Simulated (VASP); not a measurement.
Set up this calculation in VASP 6.6.1, as the native input.

```
Task                   : electric field gradients
Functional             : PBEsol
Potentials or basis    : VASP PAW PBE potentials, release 64 (Ir)
Cutoff                 : 400 eV
k mesh                 : 15 × 15 × 15
Occupations            : fermi-dirac, width 0.05 eV
Spin                   : no spin polarisation
Dipole correction      : no
Further INCAR settings : ALGO = Normal; EDIFF = 1e-08; NBANDS = 10
```

The structure of Ir lies in POSCAR:

```
Ir
1.0
    0.0000000000      1.9197000000      1.9005030000
    1.9197000000      0.0000000000      1.9005030000
    1.9197000000      1.9197000000      0.0000000000
Ir
1
Direct
    0.0000000000      0.0000000000      0.0000000000
```

This cell differs from its parent crystal: zz strain of -1 %.

One way to write it, as run:

INCAR

```
  ALGO = Normal
  EDIFF = 1E-8
  ENCUT = 400
  GGA = PS
  GGA_COMPAT = F
  ISIF = 2
  ISMEAR = -1
  LASPH = T
  LCHARG = F
  LEFG = T
  LREAL = F
  LWAVE = F
  NBANDS = 10
  NELM = 120
  PREC = Accurate
  SIGMA = 0.05
```

KPOINTS

```
k-points
0
Gamma
  15 15 15
```

Potentials or basis: VASP PAW PBE potentials, release 64 (Ir).

Command:

```console
$ cat potpaw_PBE.64/Ir/POTCAR > POTCAR
$ mpirun -np 1 vasp_std > vasp.out
```

It gave:

- Pressure: 2.2 GPa
- Band gap on the k mesh: zero (an odd number of electrons rules out a gap without spin polarisation)
- Largest electric field gradient by atom: Ir -7.5 V/Å²

Caveat: the cell differs from its parent crystal (zz strain of -1 %); without QUAD_EFG the Cq values of the log hold for a quadrupole moment of 1 mb, not for the nuclei; the PAW data sets were made with another functional, which shifts forces and pressure a little; spin-orbit coupling is left out, which moves the levels of the heavy elements.

Run time: 19 s on 1 thread of Intel Xeon 8481C, on a shared host, peak memory 0.14 GiB.
